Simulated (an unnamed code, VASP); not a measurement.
## ZnO in VASP and in the unnamed code

INCAR

```
PREC = Accurate
ENCUT = 600
EDIFF = 1E-6
ISMEAR = 0
SIGMA = 0.01
LREAL = False
LASPH = True
NELM = 100
ALGO = Normal
ISIF = 3
LWAVE = False
LCHARG = False
GGA = PE
IBRION = 2
NSW = 80
EDIFFG = -0.001
```

KPOINTS

```
regular mesh
0
Gamma
  12 12 6
```

The input POSCAR:

```
ZnO
1.0
    3.2795288179      0.0000000000      0.0000000000
   -1.6397644089      2.8401552687      0.0000000000
    0.0000000000      0.0000000000      5.2929053609
Zn O
2 2
Direct
    0.3333333333      0.6666666667      0.0014933897
    0.6666666667      0.3333333333      0.5014933897
    0.3333333333      0.6666666667      0.3806066003
    0.6666666667      0.3333333333      0.8806066003
```

Input for the unnamed code:

```yaml
crystal:
  lattice:
    - [3.2795288179, 0.0, 0.0]
    - [-1.6397644089, 2.8401552687, 0.0]
    - [0.0, 0.0, 5.2929053609]
  atoms:
    - { symbol: Zn, position: [0.3333333333, 0.6666666667, 0.0014933897] }
    - { symbol: Zn, position: [0.6666666667, 0.3333333333, 0.5014933897] }
    - { symbol: O, position: [0.3333333333, 0.6666666667, 0.3806066003] }
    - { symbol: O, position: [0.6666666667, 0.3333333333, 0.8806066003] }
basis:
  ecutwfc: 420
kpoints:
  mp_grid: { grid: [12, 12, 6] }
hamiltonian:
  xc: pbe
scf:
  occupations: { method: fixed }
output:
  forces: true
  stress: true
  eigenvalues: true
relax:
  adjacent_minimum: "off"
  f_tol: 0.001
  max_steps: 60
  cell: { stress_tol: 0.01 }
```

Alike in both runs: task relaxation of cell and atoms; functional PBE; k mesh 12 × 12 × 6; no spin polarisation.

```csv
,VASP,unnamed code
version,VASP 6.6.1,unnamed code
potentials or method,"VASP PAW PBE potentials, release 64 (Zn, O)","scalar-relativistic, plane waves, PAW"
plane-wave cutoff (eV),600,420
occupations,"gaussian, width 0.01 eV",fixed
valence electrons in the cell,36,36
```

|  | VASP | unnamed code | unnamed code less VASP |
| --- | --- | --- | --- |
| gap on the k mesh at the Fermi level, each at its own relaxed structure (eV) | 0.72 | 0.74 | +0.023 |
| relaxed volume (Å³/atom) | 12.39 | 12.33 | -0.061 |
| relaxed length of the cell vector where the two differ most in proportion (Å) | 3.285 | 3.279 | -0.0056 |

Cost of the runs:

|  | VASP | unnamed code |
| --- | --- | --- |
| wall time | not given | 83 s |
| run on | 1 core | 1 thread |
| processor | Intel Xeon Platinum 8488C (Sapphire Rapids) | Intel Xeon at 2.5 GHz (Skylake/Cascade Lake) |
| launch command | `mpirun -np 1 vasp_std > vasp.out` | `dft run input.yaml --threads 1 --pin off --max-ram 2560MiB --backend cpu --events-out ev --progress --plain --runs-dir out` |

Each time is that of a single run on a host shared with other jobs, which can slow it. The unnamed code's time covers its whole relaxation, of 4 steps. The unnamed code was a development build.
